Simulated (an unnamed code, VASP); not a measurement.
**WS2 in VASP and in the unnamed code**

```
W S
1.0
     3.11670    0.00000    0.00000
    -1.55835    2.75423    0.00000
     0.00000    0.00000   30.83257
W S
1 2
Direct
  0.33404 0.66809 0.29190
  0.66631 0.33262 0.34283
  0.66631 0.33262 0.24097
```

Change from the starting cell: uniaxial_x strain -2.0%.

Alike in both runs: task single point; functional HSE06; k mesh 6 × 6 × 1; no spin polarisation.

|  | VASP | unnamed code |
| --- | --- | --- |
| version | VASP 6.6.1 | unnamed code |
| potentials or method | VASP PAW PBE potentials, release 64 (W_sv, S) | plane waves, PAW |
| plane-wave cutoff (eV) | 520 | 420 |
| occupations | gaussian, width 0.01 eV | fixed |
| valence electrons in the cell | 26 | 26 |

VASP gave:

| Item | Value |
| --- | --- |
| gap on the k mesh at the Fermi level (eV) | 2.45 |
| rms of the force components (eV/Å) | 0.121 |

Task: What did the unnamed code give for the same quantities?

Result: gap on the k mesh at the Fermi level (eV): 2.45; rms of the force components (eV/Å): 0.094.

Atom by atom the forces differ by 0.027 eV/Å (rms over components). The unnamed code's warnings: stress exchange threshold loose, stress scf threshold loose.

Spin-orbit coupling is off throughout.

How long it took:

|  | VASP | unnamed code |
| --- | --- | --- |
| wall time | not given | 21 s |
| run on | 1 core | 2 threads |
| processor | Intel Xeon Platinum 8175M (Skylake/Cascade Lake) | AMD EPYC 7R13 (Zen 3) |
| GPUs | none | 1 NVIDIA H100 GPU |
| launch command | `mpirun -np 1 vasp_std > vasp.out` | not recorded |

Each run was timed once on a host shared with other jobs, which can slow it. A time includes anything else that the run computed. The unnamed code was a development build. These times show the scale of the cost.
